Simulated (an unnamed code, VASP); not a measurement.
CoSi2: VASP beside the unnamed code

```
Co Si
1.0
     0.00000    2.61641    2.61641
     2.65625   -0.03984    2.65625
     2.65625    2.65625   -0.03984
Co Si
1 2
Cartesian
  0.0000 0.0000 0.0000
  1.3281 1.3082 1.3082
  3.9844 3.9246 3.9246
```

Change from the starting cell: strain -0.0300 x Voigt [0, 0, 0, 1, 0, 0], atoms carried along.

Alike in both runs: task single point; functional PBEsol; k mesh 16 × 16 × 16; occupations gaussian, width 0.15 eV; no spin polarisation.

|  | VASP | unnamed code |
| --- | --- | --- |
| version | VASP 6.6.1 | unnamed code |
| potentials or method | VASP PAW PBE potentials, release 64 (Co, Si) | scalar-relativistic, plane waves, PAW |
| plane-wave cutoff (eV) | 520 | 420 |
| valence electrons in the cell | 17 | 25 |

|  | VASP | unnamed code | unnamed code less VASP |
| --- | --- | --- | --- |
| gap on the k mesh at the Fermi level (eV) | none | none | - |
| pressure (GPa) | 0.2 | 0.2 | -0.04 |
| traceless stress, the component that is largest in VASP (GPa) | 4.77 | 4.76 | -0.010 |
| rms of the force components (eV/Å) | 0.135 | 0.134 | -0.0011 |

VASP's potentials were made for PBE, not for PBEsol. Atom by atom the forces differ by 0.001 eV/Å (rms over components). A gap of «none» marks a metal or a gap that the smearing closes. The functional is the same, so the differences come from potentials, cutoffs and numerics. VASP's potentials hold 17 valence electrons a cell and the unnamed code's 25, so a difference there can come from the potentials and not from the codes.

Run times:

|  | VASP | unnamed code |
| --- | --- | --- |
| wall time | not given | 10 s |
| run on | 1 core | 1 thread |
| processor | Intel Xeon 6975P-C (Granite Rapids) | Intel Xeon 6975P-C (Granite Rapids) |
| launch command | `mpirun -np 1 vasp_std > vasp.out` | `dft run input.yaml --threads 1 --pin off --max-ram 2560MiB --backend cpu --events-out ev --progress --plain --runs-dir out` |

Each time is that of a single run on a host shared with other jobs, which can slow it. A time includes anything else that the run computed. The unnamed code was a development build. These times show the scale of the cost.
